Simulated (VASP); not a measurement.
Mg5CdS6:

```
Mg Cd S
1.0
     3.89467    0.00000    0.00000
     0.00000    3.89467    0.00000
     0.00000    0.00000   16.52368
Mg Cd S
5 1 6
Cartesian
  0.0000 0.0000 11.0158
  1.9473 1.9473 8.2618
  0.0000 0.0000 5.5079
  1.9473 1.9473 2.7539
  1.9473 1.9473 13.7697
  0.0000 0.0000 0.0000
  0.0000 0.0000 8.2618
  1.9473 1.9473 5.5079
  0.0000 0.0000 2.7539
  1.9473 1.9473 0.0000
  0.0000 0.0000 13.7697
  1.9473 1.9473 11.0158
```

```yaml
Program: VASP 6.6.1
Task: relaxation of cell and atoms
Functional: PBE
Potentials_or_basis: VASP PAW PBE potentials, release 64 (Mg, Cd, S)
Cutoff: 600 eV
k_mesh: 4 × 4 × 1
Occupations: gaussian, width 0.1 eV
Spin: no spin polarisation
```

At the start: pressure -7.1 GPa; volume 20.89 Å³/atom.

Task: How do energy, volume and symmetry change on relaxing?

Result: Over 11 steps the energy falls by 64.4 meV/atom and the volume is 18.46 Å³/atom (-11.6 %); space group P4/mmm (No. 123, to 0.1 Å) before and after.

Step by step:
| step | energy change (eV) | largest force (eV/Å) | pressure (GPa) | volume (Å³) |
| --- | --- | --- | --- | --- |
| 1 | 0.0000 | 0.3557 | -7.07 | 250.64 |
| 2 | -0.7210 | 0.4283 | 0.99 | 218.67 |
| 3 | -0.7283 | 0.4221 | 0.10 | 221.23 |
| 4 | -0.7281 | 0.4205 | -0.09 | 221.79 |
| 5 | -0.7430 | 0.2630 | -0.10 | 221.73 |
| 6 | -0.7547 | 0.1677 | -0.10 | 221.59 |
| 7 | -0.7616 | 0.1111 | 0.08 | 221.05 |
| 8 | -0.7664 | 0.1475 | 0.39 | 220.13 |
| 9 | -0.7706 | 0.1020 | -0.05 | 221.42 |
| 10 | -0.7708 | 0.0867 | -0.19 | 221.83 |
| 11 | -0.7722 | 0.0162 | -0.06 | 221.47 |

Final structure:
```
CELL_PARAMETERS angstrom
3.74376 0.00000 0.00000
0.00000 3.74376 0.00000
0.00000 0.00000 15.80129
ATOMIC_POSITIONS crystal
Mg 0.00000 0.00000 0.66334
Mg 0.50000 0.50000 0.50000
Mg 0.00000 0.00000 0.33666
Mg 0.50000 0.50000 0.17075
Mg 0.50000 0.50000 0.82925
Cd 0.00000 0.00000 0.00000
S 0.00000 0.00000 0.50000
S 0.50000 0.50000 0.33576
S 0.00000 0.00000 0.17283
S 0.50000 0.50000 0.00000
S 0.00000 0.00000 0.82717
S 0.50000 0.50000 0.66424
```

Timing: the PBE cell relaxation behind this (12 atoms in its input) needed 7.1 min (wall time) on one MPI rank of Intel Xeon Platinum 8488C (Sapphire Rapids). The command was `mpirun -np 1 vasp_std > vasp.out`. The host was shared with other jobs, which can slow a run.
